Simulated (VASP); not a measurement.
# ZnCu (R-3m) in VASP: notebook

Runs on ZnCu. Level: PBE. Tasks: single point.

All numbers are computed with VASP 6.6.1; they aren't measurements. Logs are shortened: lines on timing, memory, paths and dates and some standing lists are left out, and cuts for length are marked.

**1. The cell of the first run**

Symmetry: R-3m, No. 166, trigonal system. Conventional cell: a = 3.851 Å, b = 3.851 Å, c = 5.751 Å, α = 90.00°, β = 90.00°, γ = 120.00°. Within 3.2 Å of Zn (site symmetry -3m) lie 8 Cu at 2.42 to 2.88 Å and 6 Zn at 2.94 Å. Cu (site symmetry -3m) has 8 Zn at 2.42 to 2.88 Å and 6 Cu at 2.94 Å within 3.2 Å.

**2. Single point, PBE (12.31 Å³/atom)**

Input file INCAR:

```
SYSTEM = ZnCu
ALGO = Fast ; EDIFF = 1E-7
ENCUT = 520 ; GGA = PE
ISIF = 2 ; ISMEAR = 0
LASPH = .True. ; LCHARG = .False.
LREAL = .False. ; LWAVE = .False.
NBANDS = 18 ; NELM = 100
PREC = Accurate ; SIGMA = 0.15
```

Input file KPOINTS:

```
k-points
0
Gamma
  16 16 16
  0 0 0
```

Input file POSCAR:

```
ZnCu
1.0
    2.9219814141      0.1991311183      0.1991311183
    0.1991311183      2.9219814141      0.1991311183
    0.1991311183      0.1991311183      2.9219814141
Zn Cu
1 1
Direct
    0.5000000000      0.5000000000      0.5000000000
    0.0000000000      0.0000000000      0.0000000000
```

Potentials or basis: VASP PAW PBE potentials, release 64 (Zn, Cu).

Launch:

```console
cat potpaw_PBE.64/Zn/POTCAR potpaw_PBE.64/Cu/POTCAR > POTCAR
mpirun -np 1 vasp_std > vasp.out
```

OUTCAR:

```text
SYSTEM = ZnCu
   EDIFF = 1E-7
   ENCUT = 520
   GGA = PE
   ISIF = 2
   ISMEAR = 0
   LASPH = .True.
   LREAL = .False.
   NELM = 100
   PREC = Accurate

 ion  position               nearest neighbor table
   1  0.500  0.500  0.500-   2 2.42   2 2.42   2 2.42   2 2.42   2 2.42   2 2.42   2 2.88   2 2.88

   2  0.000  0.000  0.000-   1 2.42   1 2.42   1 2.42   1 2.42   1 2.42   1 2.42   1 2.88   1 2.88

  LATTYP: Found a trigonal (rhomboedric) cell.
 ALAT       =     2.9355207015
 COS(alpha) =     0.1396458982

  Lattice vectors:

 A1 = (   2.9219814141,   0.1991311183,   0.1991311183)
 A2 = (   0.1991311183,   2.9219814141,   0.1991311183)
 A3 = (   0.1991311183,   0.1991311183,   2.9219814141)

Analysis of symmetry for initial positions (statically):
=====================================================================
 Subroutine PRICEL returns:
 Original cell was already a primitive cell.

 Routine SETGRP: Setting up the symmetry group for a
 trigonal (rhombohedral) supercell.

 Subroutine GETGRP returns: Found 12 space group operations
 (whereof 12 operations were pure point group operations)
 out of a pool of 12 trial point group operations.

The static configuration has the point symmetry D_3d.

Analysis of symmetry for dynamics (positions and initial velocities):
=====================================================================
 Subroutine PRICEL returns:
 Original cell was already a primitive cell.

 Routine SETGRP: Setting up the symmetry group for a
 trigonal (rhombohedral) supercell.

 Subroutine GETGRP returns: Found 12 space group operations
 (whereof 12 operations were pure point group operations)
 out of a pool of 12 trial point group operations.

The dynamic configuration has the point symmetry D_3d.

 Subroutine INISYM returns: Found 12 space group operations
 (whereof 12 operations are pure point group operations),
 and found     1 'primitive' translations

----------------------------------------------------------------------------------------

                                     Primitive cell

  volume of cell :      24.6160

  direct lattice vectors                    reciprocal lattice vectors
     2.921981414  0.199131118  0.199131118     0.345235708 -0.022026496 -0.022026496
     0.199131118  2.921981414  0.199131118    -0.022026496  0.345235708 -0.022026496
     0.199131118  0.199131118  2.921981414    -0.022026496 -0.022026496  0.345235708

  length of vectors
     2.935520701  2.935520701  2.935520701     0.346638179  0.346638179  0.346638179

  position of ions in fractional coordinates (direct lattice)
     0.500000000  0.500000000  0.500000000
     0.000000000  0.000000000  0.000000000

  ion indices of the primitive-cell ions
   primitive index   ion index
                 1           1
                 2           2

----------------------------------------------------------------------------------------

 KPOINTS: k-points

Automatic generation of k-mesh.
 Grid dimensions read from file:
 generate k-points for:   16   16   16

 Generating k-lattice:

  Cartesian coordinates                     Fractional coordinates (reciprocal lattice)
     0.021577232 -0.001376656 -0.001376656     0.062500000  0.000000000  0.000000000
    -0.001376656  0.021577232 -0.001376656     0.000000000  0.062500000  0.000000000
    -0.001376656 -0.001376656  0.021577232     0.000000000  0.000000000  0.062500000

  Length of vectors
     0.021664886  0.021664886  0.021664886

  Shift w.r.t. Gamma in fractional coordinates (k-lattice)
     0.000000000  0.000000000  0.000000000

 Subroutine IBZKPT returns following result:
 ===========================================

 Found    417 irreducible k-points:

 Following reciprocal coordinates:
            Coordinates               Weight
  0.000000  0.000000  0.000000      1.000000
  0.062500 -0.000000 -0.000000      6.000000
  0.125000 -0.000000 -0.000000      6.000000
  0.187500 -0.000000  0.000000      6.000000
  0.250000 -0.000000 -0.000000      6.000000
  0.312500  0.000000  0.000000      6.000000
[... 16 lines left out ...]
 -0.125000  0.062500  0.000000     12.000000
 -0.062500  0.062500  0.000000      6.000000
 [... further k-points ...]
   k-points           NKPTS =    417   k-points in BZ     NKDIM =    417   number of bands    NBANDS=     18
   number of dos      NEDOS =    301   number of ions     NIONS =      2
   total plane-waves  NPLWV =  13824
   dimension x,y,z NGX =    24 NGY =   24 NGZ =   24
   dimension x,y,z NGXF=    48 NGYF=   48 NGZF=   48
   ions per type =               1   1
   NGX,Y,Z   is equivalent  to a cutoff of  13.59, 13.59, 13.59 a.u.
   NGXF,Y,Z  is equivalent  to a cutoff of  27.18, 27.18, 27.18 a.u.
 SYSTEM =  ZnCu
   PREC   = accura    normal or accurate (medium, high low for compatibility)
   ISTART =      0    job   : 0-new  1-cont  2-samecut
   ICHARG =      2    charge: 1-file 2-atom 10-const
   ISPIN  =      1    spin polarized calculation?
   LNONCOLLINEAR =      F non collinear calculations
   LSORBIT =      F    spin-orbit coupling
   LASPH  =      T    aspherical Exc in radial PAW
   ENCUT  =  520.0 eV  38.22 Ry    6.18 a.u.   5.46  5.46  5.46*2*pi/ulx,y,z
   NELM   =    100;   NELMIN=  2; NELMDL= -5     # of ELM steps
   EDIFF  = 0.1E-06   stopping-criterion for ELM
   LREAL  =      F    real-space projection
   EDIFFG = 0.1E-05   stopping-criterion for IOM
   NSW    =      0    number of steps for IOM
   IBRION =     -1    ionic relax: 0-MD 1-quasi-New 2-CG
   NFREE  =      0    steps in history (QN), initial steepest desc. (CG)
   ISIF   =      2    stress and relaxation
   ISYM   =      2    0-nonsym 1-usesym 2-fastsym
   POTIM  = 0.5000    time-step for ionic-motion
   TEBEG  =    0.0;   TEEND  =   0.0 temperature during run
   PSTRESS=    0.0 pullay stress
   NELECT =      23.0000    total number of electrons
   NUPDOWN=      -1.0000    fix difference up-down
   EMIN   =  10.00;   EMAX   =-10.00  energy-range for DOS
   EFERMI =   0.00;   METHOD = LEGACY
   ISMEAR =     0;   SIGMA  =   0.15  broadening in eV -4-tet -1-fermi 0-gaus
   EFERMI_NEDOS =   21; number of points for ismear=-14 and -15
   IALGO  =     68    algorithm
   IMIX   =      4    mixing-type and parameters
     AMIX     =   0.40;   BMIX     =  1.00
     AMIX_MAG =   1.60;   BMIX_MAG =  1.00
  volume/ion in A,a.u.               =      12.31        83.06
  Fermi-wavevector in a.u.,A,eV,Ry     =   1.600460  3.024432 34.850965  2.561474
  Thomas-Fermi vector in A             =   2.697593
   LORBIT       =      0    0 simple, 1 ext, 2 COOP (PROOUT), +10 PAW based schemes
   GGA     = PE    functional components
   LHFCALC =     F    Hartree Fock is set to
   AEXX    =    0.0000 exact exchange contribution
   IVDW    =     0    specifies the selected vdW correction
   LEPSILON=     F    determine dielectric tensor
   LRPA    =     F    only Hartree local field effects (RPA)
 non-spin polarized calculation
 RMM-DIIS sequential band-by-band and
 Gauss-broadening in eV      SIGMA  =   0.15
  energy-cutoff  :      520.00
  volume of cell :       24.62
 maximum number of plane-waves:       679
 NGX is ok and might be reduce to    24

 number of electron      22.9999960 magnetization

 Free energy of the ion-electron system (eV)
  ---------------------------------------------------
  ext. energy  EPLUGINS =         0.00000000
  ---------------------------------------------------
  free energy    TOTEN  =        -4.68029708 eV

  energy without entropy =       -4.67415934  energy(sigma->0) =       -4.67722821

 E-fermi :   5.9726     XC(G=0): -12.5912

 val. band max:        5.9671048013   @ k =  -0.3125   0.3125   0.0625
 cond. band min:       5.9846811038   @ k =  -0.4375   0.3750   0.3125
 fundamental gap:      0.0175763025
 Fermi energy:         5.9725620064

 k-point     1 :       0.0000    0.0000    0.0000
  band No.  band energies     occupation
      1      -4.7236      2.00000
      2      -2.1025      2.00000
      3      -2.1025      2.00000
      4      -1.5530      2.00000
      5      -1.5530      2.00000
      6      -1.2524      2.00000
[... 10 lines left out ...]
     17      19.2304      0.00000
     18      26.3889      0.00000

 k-point     2 :       0.0625   -0.0000   -0.0000
  band No.  band energies     occupation
      1      -4.6496      2.00000
      2      -2.0930      2.00000
      3      -2.0874      2.00000
      4      -1.5550      2.00000
      5      -1.5482      2.00000
      6      -1.2572      2.00000
[... 10 lines left out ...]
     17      19.6395      0.00000
     18      25.6831      0.00000

 k-point     3 :       0.1250   -0.0000   -0.0000
  band No.  band energies     occupation
      1      -4.4292      2.00000
      2      -2.0657      2.00000
      3      -2.0433      2.00000
      4      -1.5604      2.00000
      5      -1.5349      2.00000
      6      -1.2700      2.00000
[... 10 lines left out ...]
     17      21.1744      0.00000
     18      24.3449      0.00000

 k-point     4 :       0.1875   -0.0000    0.0000
  band No.  band energies     occupation
      1      -4.0689      2.00000
      2      -2.0252      2.00000
      3      -1.9732      2.00000
      4      -1.5676      2.00000
      5      -1.5156      2.00000
      6      -1.2867      2.00000
[... 375 lines left out ...]
      4      -1.5582      2.00000
      5      -1.4935      2.00000
      6      -1.2937      2.00000
[... 10 lines left out ...]
     17      22.7169      0.00000
     18      23.7752      0.00000

 k-point    23 :      -0.1250    0.0625    0.0000
  band No.  band energies     occupation
      1      -4.3186      2.00000
      2      -2.0488      2.00000
      3      -2.0334      2.00000
      4      -1.5546      2.00000
      5      -1.5163      2.00000
      6      -1.2749      2.00000
[... 10 lines left out ...]
     17      21.5509      0.00000
     18      24.1152      0.00000

 k-point    24 :      -0.0625    0.0625    0.0000
  band No.  band energies     occupation
      1      -4.5567      2.00000
      2      -2.0790      2.00000
      3      -2.0751      2.00000
      4      -1.5529      2.00000
      5      -1.5357      2.00000
      6      -1.2615      2.00000
[... 10 lines left out ...]
     17      20.0836      0.00000
     18      25.4750      0.00000

 [... further k-points ...]
[... 5 lines left out ...]
  --------------------------------------------------------------------------------------
  -------------------------------------------------------------------------------------
  Total        2.0273961      2.0273961      2.0273961     -1.2160917     -1.2160917     -1.2160917
  in kB      131.9567771    131.9567771    131.9567771    -79.1515502    -79.1515502    -79.1515502
  external PRESSURE =     131.9567771 kB  Pullay stress =       0.0000000 kB

 VOLUME and BASIS-vectors are now :
 -----------------------------------------------------------------------------
  energy-cutoff  :      520.00
  volume of cell :       24.62
      direct lattice vectors                 reciprocal lattice vectors
     2.921981414  0.199131118  0.199131118     0.345235708 -0.022026496 -0.022026496
     0.199131118  2.921981414  0.199131118    -0.022026496  0.345235708 -0.022026496
     0.199131118  0.199131118  2.921981414    -0.022026496 -0.022026496  0.345235708

 POSITION                                       TOTAL-FORCE (eV/Angst)
 -----------------------------------------------------------------------------------
      1.66012      1.66012      1.66012         0.000000      0.000000      0.000000
      0.00000      0.00000      0.00000        -0.000000     -0.000000     -0.000000
 -----------------------------------------------------------------------------------
    total drift:                               -0.000000      0.000000     -0.000000

  FREE ENERGIE OF THE ION-ELECTRON SYSTEM (eV)
  ---------------------------------------------------
  free  energy   TOTEN  =        -4.6802970840 eV

  energy  without entropy=       -4.6741593431  energy(sigma->0) =       -4.67722821
```

Wall time 75 s (1 thread of Intel Xeon 6975P-C (Granite Rapids), shared host); peak memory 0.29 GiB.

What came out:

```
Free energy            : -4.6803 eV
Pressure               : 13.2 GPa
Band gap on the k mesh : zero (an odd number of electrons rules out a gap without spin polarisation)
```

Levels at points of the mesh, in eV from the Fermi level:
```tsv
k point	band 9	band 10	band 11	band 12	band 13	band 14
(0.00, 0.00, 0.00)	-2.98	-2.92	-2.92	6.18	6.18	7.44
(0.50, 0.00, 0.00)	-3.58	-3.41	-3.09	-2.17	11.10	11.17
(0.50, 0.50, 0.00)	-3.02	-2.80	-2.72	-1.05	0.91	3.54
(0.50, 0.50, 0.50)	-2.73	-2.73	0.86	1.94	5.52	5.52
```

Caveat: the cell stands under pressure.

(Part 1 of 2 ends here.)

The gap in the log of VASP goes by the Fermi energy; the results here count the filled bands.